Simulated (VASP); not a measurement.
Crystal: Ru.

```
Ru
1.0
    -1.50369    1.50369    1.50369
     1.50369   -1.50369    1.50369
     1.50369    1.50369   -1.50369
Ru
1
Direct
  0.00000 0.00000 0.00000
```

This isn't the form of Ru at room conditions, which is hcp.

```yaml
Program: VASP 6.6.1
Task: relaxation of cell and atoms
Functional: PBE
Dispersion: D3(BJ)
Potentials_or_basis: VASP PAW PBE potentials, release 64 (Ru_pv)
Cutoff: 500 eV
k_mesh: 20 × 20 × 20
Occupations: gaussian, width 0.1 eV
Spin: no spin polarisation
```

At the start: pressure 6.5 GPa; volume 13.60 Å³/atom.

Problem. How do energy, volume and symmetry change on relaxing?

Solution. Over 4 steps the energy falls by 5.6 meV/atom and the volume is 13.88 Å³/atom (+2.1 %); space group Im-3m (No. 229, to 0.1 Å) before and after.

The path:
```tsv
step	energy change (eV)	largest force (eV/Å)	pressure (GPa)	volume (Å³)
1	0.0000	0.0000	6.53	13.60
2	0.0369	0.0000	-15.33	14.72
3	-0.0056	0.0000	-0.14	13.89
4	-0.0056	0.0000	-0.01	13.88
```

Final structure:
```cif
data_structure
_symmetry_space_group_name_H-M 'P 1'
_symmetry_Int_Tables_number 1
_cell_length_a 2.6225
_cell_length_b 2.6225
_cell_length_c 2.6225
_cell_angle_alpha 109.471
_cell_angle_beta 109.471
_cell_angle_gamma 109.471
_cell_volume 13.88
loop_
_atom_site_label
_atom_site_type_symbol
_atom_site_fract_x
_atom_site_fract_y
_atom_site_fract_z
_atom_site_occupancy
Ru1 Ru 0.00000 0.00000 0.00000 1
```

Time and hardware: the PBE+D3(BJ) cell relaxation behind this took 73 s on one MPI rank of Intel Xeon 8481C. The command was `mpirun -np 1 vasp_std > vasp.out`. The host was shared with other jobs, which can slow a run.
